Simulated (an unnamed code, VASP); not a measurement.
ZrH in VASP and in the unnamed code

```
Zr H
1.0
     3.19028    0.00000    0.00000
     0.00000    3.19028    0.00000
     0.00000    0.00000    4.99051
Zr H
2 2
Direct
  0.00000 0.50000 0.00000
  0.50000 0.00000 0.50000
  0.00000 0.00000 0.75000
  0.00000 0.00000 0.25000
```

Alike in both runs: task single point; functional PBEsol; k mesh 16 × 16 × 10; occupations gaussian, width 0.1 eV; no spin polarisation.

|  | VASP | unnamed code |
| --- | --- | --- |
| version | VASP 6.6.1 | unnamed code |
| potentials or method | VASP PAW PBE potentials, release 64 (Zr_sv, H) | scalar-relativistic, plane waves, PAW |
| plane-wave cutoff (eV) | 520 | 420 |
| valence electrons in the cell | 26 | 26 |

```tsv
	VASP	unnamed code	unnamed code less VASP
gap on the k mesh at the Fermi level (eV)	none	none	-
pressure (GPa)	0.1	0.1	-0.04
```

VASP's potentials were made for PBE, not for PBEsol. A gap of «none» marks a metal or a gap that the smearing closes.

Time and hardware:

|  | VASP | unnamed code |
| --- | --- | --- |
| wall time | not given | 7.9 s |
| run on | 1 core | 1 thread |
| processor | virtual AMD Turin | Arm Neoverse V2 |
| launch command | `mpirun -np 1 vasp_std > vasp.out` | `dft run input.yaml --threads 1 --pin off --max-ram 2560MiB --backend cpu --events-out ev --progress --plain --runs-dir out` |

Each time is that of a single run on a shared host, so it is rough. A time includes anything else that the run computed. The unnamed code was a development build.
